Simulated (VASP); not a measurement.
# Cr (Im-3m) in VASP: notebook, part 2 of 2

VASP 6.6.1.

## (3) Relaxation of cell and atoms, PBEsol, target pressure 1 GPa, at which the enthalpy is minimised

This run uses another cell than the first one, of 11.03 Å³/atom.

Input file INCAR:

```
PREC     = Accurate       # precision mode
ENCUT    = 600            # plane-wave cutoff, eV
EDIFF    = 1E-6           # SCF threshold, eV
ISMEAR   = 0              # smearing method
SIGMA    = 0.1            # smearing width, eV
LREAL    = F              # projectors in reciprocal space
LASPH    = T              # aspherical terms in the spheres
NELM     = 60             # most SCF steps
ALGO     = Fast           # electronic algorithm
ISIF     = 3              # what is computed and relaxed
LWAVE    = F              # write WAVECAR
LCHARG   = F              # write CHGCAR
GGA      = PS             # functional
IBRION   = 2              # ionic algorithm
NSW      = 70             # ionic steps
EDIFFG   = -0.008         # ionic threshold
PSTRESS  = 10.0
```

Input file KPOINTS:

```
regular mesh
0
Gamma
  20 20 20
```

Input file POSCAR:

```
Cr
1.0
   -1.4024759497      1.4024759497      1.4024759497
    1.4024759497     -1.4024759497      1.4024759497
    1.4024759497      1.4024759497     -1.4024759497
Cr
1
Direct
    0.0000000000      0.0000000000      0.0000000000
```

Potentials or basis: VASP PAW PBE potentials, release 64 (Cr_pv).

Launch:

```sh
> cat potpaw_PBE.64/Cr_pv/POTCAR > POTCAR
> mpirun -np 1 vasp_std > vasp.out
```

OUTCAR:

```text
PREC = Accurate
   ENCUT = 600
   EDIFF = 1E-6
   ISMEAR = 0
   LREAL = F
   LASPH = T
   NELM = 60
   ISIF = 3
   GGA = PS
   IBRION = 2
   NSW = 70
   EDIFFG = -0.008
   PSTRESS = 10.0

 ion  position               nearest neighbor table
   1  0.000  0.000  0.000-

  LATTYP: Found a body centered cubic cell.
 ALAT       =     2.8049518994

  Lattice vectors:

 A1 = (  -1.4024759497,   1.4024759497,   1.4024759497)
 A2 = (   1.4024759497,  -1.4024759497,   1.4024759497)
 A3 = (   1.4024759497,   1.4024759497,  -1.4024759497)

Analysis of symmetry for initial positions (statically):
=====================================================================
 Subroutine PRICEL returns:
 Original cell was already a primitive cell.

 Routine SETGRP: Setting up the symmetry group for a
 body centered cubic supercell.

 Subroutine GETGRP returns: Found 48 space group operations
 (whereof 48 operations were pure point group operations)
 out of a pool of 48 trial point group operations.

The static configuration has the point symmetry O_h .

Analysis of symmetry for dynamics (positions and initial velocities):
=====================================================================
 Subroutine PRICEL returns:
 Original cell was already a primitive cell.

 Routine SETGRP: Setting up the symmetry group for a
 body centered cubic supercell.

 Subroutine GETGRP returns: Found 48 space group operations
 (whereof 48 operations were pure point group operations)
 out of a pool of 48 trial point group operations.

The dynamic configuration has the point symmetry O_h .

 Subroutine INISYM returns: Found 48 space group operations
 (whereof 48 operations are pure point group operations),
 and found     1 'primitive' translations

----------------------------------------------------------------------------------------

                                     Primitive cell

  volume of cell :      11.0343

  direct lattice vectors                    reciprocal lattice vectors
    -1.402475950  1.402475950  1.402475950     0.000000000  0.356512352  0.356512352
     1.402475950 -1.402475950  1.402475950     0.356512352  0.000000000  0.356512352
     1.402475950  1.402475950 -1.402475950     0.356512352  0.356512352  0.000000000

  length of vectors
     2.429159601  2.429159601  2.429159601     0.504184604  0.504184604  0.504184604

  position of ions in fractional coordinates (direct lattice)
     0.000000000  0.000000000  0.000000000

  ion indices of the primitive-cell ions
   primitive index   ion index
                 1           1

----------------------------------------------------------------------------------------

 KPOINTS: regular mesh

Automatic generation of k-mesh.
 Grid dimensions read from file:
 generate k-points for:   20   20   20

 Generating k-lattice:

  Cartesian coordinates                     Fractional coordinates (reciprocal lattice)
     0.000000000  0.017825618  0.017825618     0.050000000  0.000000000  0.000000000
     0.017825618  0.000000000  0.017825618     0.000000000  0.050000000  0.000000000
     0.017825618  0.017825618  0.000000000     0.000000000  0.000000000  0.050000000
[... 44 lines left out ...]
   ions per type =               1
   NGX,Y,Z   is equivalent  to a cutoff of  13.69, 13.69, 13.69 a.u.
   NGXF,Y,Z  is equivalent  to a cutoff of  27.38, 27.38, 27.38 a.u.
 SYSTEM =  unknown system
   PREC   = accura    normal or accurate (medium, high low for compatibility)
   ISTART =      0    job   : 0-new  1-cont  2-samecut
   ICHARG =      2    charge: 1-file 2-atom 10-const
   ISPIN  =      1    spin polarized calculation?
   LNONCOLLINEAR =      F non collinear calculations
   LSORBIT =      F    spin-orbit coupling
   LASPH  =      T    aspherical Exc in radial PAW
   ENCUT  =  600.0 eV  44.10 Ry    6.64 a.u.   4.85  4.85  4.85*2*pi/ulx,y,z
   NELM   =     60;   NELMIN=  2; NELMDL= -5     # of ELM steps
   EDIFF  = 0.1E-05   stopping-criterion for ELM
   LREAL  =      F    real-space projection
   EDIFFG = -.8E-02   stopping-criterion for IOM
   NSW    =     70    number of steps for IOM
   IBRION =      2    ionic relax: 0-MD 1-quasi-New 2-CG
   NFREE  =      1    steps in history (QN), initial steepest desc. (CG)
   ISIF   =      3    stress and relaxation
   ISYM   =      2    0-nonsym 1-usesym 2-fastsym
   POTIM  = 0.5000    time-step for ionic-motion
   TEBEG  =    0.0;   TEEND  =   0.0 temperature during run
   PSTRESS=   10.0 pullay stress
   NELECT =      12.0000    total number of electrons
   NUPDOWN=      -1.0000    fix difference up-down
   EMIN   =  10.00;   EMAX   =-10.00  energy-range for DOS
   EFERMI =   0.00;   METHOD = LEGACY
   ISMEAR =     0;   SIGMA  =   0.10  broadening in eV -4-tet -1-fermi 0-gaus
   EFERMI_NEDOS =   21; number of points for ismear=-14 and -15
   IALGO  =     68    algorithm
   IMIX   =      4    mixing-type and parameters
     AMIX     =   0.40;   BMIX     =  1.00
     AMIX_MAG =   1.60;   BMIX_MAG =  1.00
  volume/ion in A,a.u.               =      11.03        74.46
  Fermi-wavevector in a.u.,A,eV,Ry     =   1.683526  3.181403 38.562445  2.834260
  Thomas-Fermi vector in A             =   2.766711
   LORBIT       =      0    0 simple, 1 ext, 2 COOP (PROOUT), +10 PAW based schemes
   GGA     = PS    functional components
   LHFCALC =     F    Hartree Fock is set to
   AEXX    =    0.0000 exact exchange contribution
   IVDW    =     0    specifies the selected vdW correction
   LEPSILON=     F    determine dielectric tensor
   LRPA    =     F    only Hartree local field effects (RPA)
 conjugate gradient relaxation of ions
 non-spin polarized calculation
 RMM-DIIS sequential band-by-band and
 Gauss-broadening in eV      SIGMA  =   0.10
  energy-cutoff  :      600.00
  volume of cell :       11.03
 maximum number of plane-waves:       378
   NGX =  9   NGY =  9   NGZ =  9

--------------------------------------- Ionic step        1  -------------------------------------------

 number of electron      12.0000009 magnetization

 Free energy of the ion-electron system (eV)
  ---------------------------------------------------
  ext. energy  EPLUGINS =         0.00000000
  ---------------------------------------------------
  free energy    TOTEN  =       -10.24482824 eV

  energy without entropy =      -10.24161382  energy(sigma->0) =      -10.24322103

------------------------ aborting loop because EDIFF is reached ----------------------------------------

  FORCE on cell =-STRESS in cart. coord.  units (eV):
  Direction    XX          YY          ZZ          XY          YZ          ZX
  --------------------------------------------------------------------------------------
  -------------------------------------------------------------------------------------
  Total        0.1539395      0.1539395      0.1539395      0.0000000      0.0000000      0.0000000
  in kB       22.3519036     22.3519036     22.3519036      0.0000000      0.0000000      0.0000000
  external PRESSURE =      12.3519036 kB  Pullay stress =      10.0000000 kB
[... 61 lines left out ...]
--------------------------------------- Ionic step        3  -------------------------------------------

 number of electron      12.0000008 magnetization

 Free energy of the ion-electron system (eV)
  ---------------------------------------------------
  ext. energy  EPLUGINS =         0.00000000
  ---------------------------------------------------
  free energy    TOTEN  =       -10.24530103 eV

  energy without entropy =      -10.24206952  energy(sigma->0) =      -10.24368528

 E-fermi :  11.4419     XC(G=0): -14.0788

 val. band max:       11.4376937251   @ k =   0.1000   0.0500   0.0500
 cond. band min:      11.4639480759   @ k =   0.4500   0.1000   0.0000
 fundamental gap:      0.0262543507
 Fermi energy:        11.4418832185

 k-point     1 :       0.0000    0.0000    0.0000
  band No.  band energies     occupation
      1     -31.0981      2.00000
      2     -31.0981      2.00000
      3     -31.0981      2.00000
      4       3.3940      2.00000
      5      10.4598      2.00000
      6      10.4598      2.00000
      7      10.4598      2.00000
      8      12.5990      0.00000
      9      12.5990      0.00000
     10      18.5357      0.00000
[... 287 lines left out ...]
 k-point    24 :       0.2500    0.1000    0.0000
  band No.  band energies     occupation
      1     -31.8121      2.00000
      2     -31.3268      2.00000
      3     -31.1388      2.00000
      4       6.6372      2.00000
      5       9.3414      2.00000
      6       9.9152      2.00000
      7      12.2128      0.00000
      8      12.9077      0.00000
      9      13.3002      0.00000
     10      18.5353      0.00000

 [... further k-points ...]

------------------------ aborting loop because EDIFF is reached ----------------------------------------

  FORCE on cell =-STRESS in cart. coord.  units (eV):
  Direction    XX          YY          ZZ          XY          YZ          ZX
  --------------------------------------------------------------------------------------
  -------------------------------------------------------------------------------------
  Total        0.0741862      0.0741862      0.0741862      0.0000000      0.0000000     -0.0000000
  in kB       10.7250476     10.7250476     10.7250476      0.0000000      0.0000000     -0.0000000
  external PRESSURE =       0.7250476 kB  Pullay stress =      10.0000000 kB
[... 20 lines left out ...]
  energy  without entropy=      -10.2420695226  energy(sigma->0) =      -10.24368528

  enthalpy is  TOTEN    =       -10.1761300719 eV   P V=        0.0691709630

 reached required accuracy - stopping structural energy minimisation
```

It took 1.7 min on 1 thread of Intel Xeon 8259CL, shared host; peak memory 0.16 GiB.

Results:

```yaml
Free_energy: -10.2453 eV
Relaxed_volume: 11.08 Å³/atom
Relaxed_cell: a = 2.433 Å, b = 2.433 Å, c = 2.433 Å, α = 109.47°, β = 109.47°, γ = 109.47°
Space_group_after_relaxing_to_0.1_Å: Im-3m (No. 229)
Energy_change_on_relaxing_the_run_minimises_the_enthalpy: -0.5 meV/atom
Ionic_steps: 3
Pressure_after_relaxing: 1.1 GPa
Band_gap_on_the_k_mesh: zero (bands 6 and 7 overlap by 3.58 eV)
```

The path:
| step | energy change (eV) | largest force (eV/Å) | pressure (GPa) | volume (Å³) |
| --- | --- | --- | --- | --- |
| 1 | 0.0000 | 0.0000 | 2.24 | 11.03 |
| 2 | -0.0004 | 0.0000 | -1.45 | 11.17 |
| 3 | -0.0005 | 0.0000 | 1.07 | 11.08 |

Final structure:
```xyz
1
Lattice="-1.4045 1.4045 1.4045 1.4045 -1.4045 1.4045 1.4045 1.4045 -1.4045" Properties=species:S:1:pos:R:3 pbc="T T T"
Cr    0.0000    0.0000    0.0000
```

Caveat: the cell is relaxed towards a set pressure, so the run minimises the enthalpy, not the energy; the PAW data sets were made with another functional, which shifts forces and pressure a little; the run has no spin polarisation.

## (4) Relaxation of cell and atoms, PBEsol, target pressure -1 GPa, at which the enthalpy is minimised

This run uses another cell than the first one, of 11.25 Å³/atom.

Input file INCAR:

```
SYSTEM = Cr
ALGO = Normal
EDIFF = 1E-6
EDIFFG = -0.008
ENCUT = 600
GGA = PS
IBRION = 2
ISIF = 3
ISMEAR = 0
LASPH = .TRUE.
LCHARG = .FALSE.
LREAL = .FALSE.
LWAVE = .FALSE.
NELM = 60
NSW = 70
PREC = Accurate
PSTRESS = -10.0
SIGMA = 0.1
```

Input file KPOINTS:

```
k-points
0
G
  20 20 20
  0 0 0
```

Input file POSCAR:

```
Cr
1.0
   -1.4116724776      1.4116724776      1.4116724776
    1.4116724776     -1.4116724776      1.4116724776
    1.4116724776      1.4116724776     -1.4116724776
Cr
1
Direct
    0.0000000000      0.0000000000      0.0000000000
```

Launch:

```sh
> cat potpaw_PBE.64/Cr_pv/POTCAR > POTCAR
> mpirun -np 1 vasp_std > vasp.out
```

It took 100 s on 1 thread of Intel Xeon 8259CL, shared host; peak memory 0.16 GiB.

Results (log left out):

```yaml
Free_energy: -10.2454 eV
Relaxed_volume: 11.16 Å³/atom
Relaxed_cell: a = 2.438 Å, b = 2.438 Å, c = 2.438 Å, α = 109.47°, β = 109.47°, γ = 109.47°
Space_group_after_relaxing_to_0.1_Å: Im-3m (No. 229)
Energy_change_on_relaxing_the_run_minimises_the_enthalpy: -1.3 meV/atom
Ionic_steps: 4
Pressure_after_relaxing: -1.1 GPa
Band_gap_on_the_k_mesh: zero (bands 6 and 7 overlap by 3.54 eV)
```

The path:
```csv
step,energy change (eV),largest force (eV/Å),pressure (GPa),volume (Å³)
1,0.0000,0.0000,-2.61,11.25
2,-0.0012,0.0000,1.26,11.07
3,-0.0013,0.0000,-0.79,11.15
4,-0.0013,0.0000,-1.09,11.16
```

Final structure:
```
Cr
1.0
    -1.40785    1.40785    1.40785
     1.40785   -1.40785    1.40785
     1.40785    1.40785   -1.40785
Cr
1
Cartesian
  0.0000 0.0000 0.0000
```

Levels at points of the mesh, in eV from the Fermi level:
```
           k point  band 3  band 4  band 5  band 6  band 7  band 8  band 9  band 10
(0.00, 0.00, 0.00)  -42.55   -8.02   -0.97   -0.97   -0.97    1.15    1.15     7.09
(0.50, 0.00, 0.00)  -42.56   -4.65   -2.60    1.17    1.18    1.51    2.99     7.09
(0.50, 0.50, 0.50)  -43.26   -4.58   -4.58    2.57    2.57    2.57    7.09    10.87
```

Caveat: the cell is relaxed towards a set pressure, so the run minimises the enthalpy, not the energy; the PAW data sets were made with another functional, which shifts forces and pressure a little; the run has no spin polarisation. Spin polarisation is off, so any magnetic state and its effect on volume and gap are missing.

## (5) Summary

```csv
cell,gap on the mesh (eV),pressure (GPa)
"relaxed to 4 GPa from a = 2.426 Å, angles 109.5°, 1 atom",none,4.1
"relaxed to 1 GPa from a = 2.429 Å, angles 109.5°, 1 atom",none,1.1
"relaxed to -1 GPa from a = 2.445 Å, angles 109.5°, 1 atom",none,-1.1
```

Alike in all rows: task relaxation of cell and atoms; level PBEsol; potentials or basis VASP PAW PBE potentials, release 64 (Cr_pv); no spin polarisation; k mesh 20 × 20 × 20; cutoff (eV) 600; smearing gaussian 0.1 eV.

Caveats: the cell is relaxed towards a set pressure, so the run minimises the enthalpy, not the energy; the PAW data sets were made with another functional, which shifts forces and pressure a little; the run has no spin polarisation.

Absolute energies hang on the potentials; compare differences alone.
